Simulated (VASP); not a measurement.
# AcSb: single point with PBEsol

Crystal: AcSb.

```
CELL_PARAMETERS angstrom
4.15005 0.00000 0.00000
0.00000 4.15005 0.00000
0.00000 0.00000 4.15005
ATOMIC_POSITIONS crystal
Ac 0.00000 0.00000 0.00000
Sb 0.50000 0.50000 0.50000
```

| Item | Value |
| --- | --- |
| Program | VASP 6.6.1 |
| Task | single point |
| Functional | PBEsol |
| Potentials or basis | VASP PAW PBE potentials, release 64 (Ac, Sb) |
| Cutoff | 500 eV |
| k mesh | 4 × 4 × 4 |
| Occupations | gaussian, width 0.05 eV |
| Spin | no spin polarisation |

- Pressure: -4.3 GPa
- Band gap on the k mesh: zero (bands 8 and 9 overlap by 0.42 eV)

Levels at points of the mesh, in eV from the Fermi level:
| k point | band 5 | band 6 | band 7 | band 8 | band 9 | band 10 | band 11 | band 12 |
| --- | --- | --- | --- | --- | --- | --- | --- | --- |
| (0.00, 0.00, 0.00) | -9.28 | -0.33 | -0.33 | 0.40 | 0.40 | 0.40 | 2.22 | 4.22 |
| (0.50, 0.00, 0.00) | -7.96 | -3.98 | -0.51 | -0.51 | 0.41 | 2.93 | 4.04 | 4.46 |
| (0.50, 0.50, 0.00) | -8.20 | -1.68 | -1.68 | -0.36 | 0.80 | 2.27 | 2.27 | 2.56 |
| (0.50, 0.50, 0.50) | -7.45 | -3.10 | -3.10 | -3.10 | 3.95 | 3.95 | 3.95 | 5.59 |

It took 7.9 s on 1 thread of Intel(R) Xeon(R) Platinum 8559C (Emerald Rapids), with other jobs on the host, peak memory 0.17 GiB.

Caveat: the k points lie up to 0.38 Å⁻¹ apart; the PAW data sets were made with another functional, which shifts forces and pressure a little; spin-orbit coupling is left out, which moves the levels of the heavy elements.
